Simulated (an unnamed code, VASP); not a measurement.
**HgTe in VASP and in the unnamed code**

```
Hg Te
1.0
     4.72575    0.00000    0.00000
    -2.36288    4.09262    0.00000
     0.00000    0.00000   10.41561
Hg Te
3 3
Direct
  0.31868 0.31868 0.00000
  0.00000 0.68132 0.66667
  0.68132 0.00000 0.33333
  0.48660 0.48660 0.50000
  0.00000 0.51340 0.16667
  0.51340 0.00000 0.83333
```

Alike in both runs: task relaxation of cell and atoms; functional PBE; k mesh 12 × 12 × 4; occupations gaussian, width 0.02 eV; no spin polarisation.

```csv
,VASP,unnamed code
version,VASP 6.6.1,unnamed code
potentials or method,"VASP PAW PBE potentials, release 64 (Hg, Te), cutoff 600 eV","scalar-relativistic, plane waves, PAW"
valence electrons in the cell,54,108
```

The unnamed code gave:

```
gap on the k mesh at the Fermi level, each at its own relaxed structure (eV) : 0.60
relaxed volume (Å³/atom)                                                     : 33.57
relaxed length of the cell vector where the two differ most (Å)              : 4.726
```

What did VASP give for the same quantities?

gap on the k mesh at the Fermi level, each at its own relaxed structure (eV): 0.58; relaxed volume (Å³/atom): 33.69; relaxed length of the cell vector where the two differ most (Å): 4.735.

VASP's potentials hold 54 valence electrons a cell and the unnamed code's 108, so a difference there can come from the potentials and not from the codes.

Neither program's run includes spin-orbit coupling.

Cost of the runs:

|  | VASP | unnamed code |
| --- | --- | --- |
| wall time | not given | 130 s |
| run on | 4 cores (one MPI rank each) | 1 thread |
| processor | Intel Xeon 6975P-C (Granite Rapids) | Intel Xeon Platinum 8375C (Ice Lake) |
| launch command | `mpirun -np 4 vasp_std > vasp.out` | `dft run input.yaml --threads 1 --pin off --max-ram 2560MiB --backend cpu --events-out ev --progress --plain --runs-dir out` |

Each run was timed once on a shared host, so it is rough. The unnamed code's time covers its whole relaxation, of 2 steps. The unnamed code was a development build. These times show the scale of the cost.
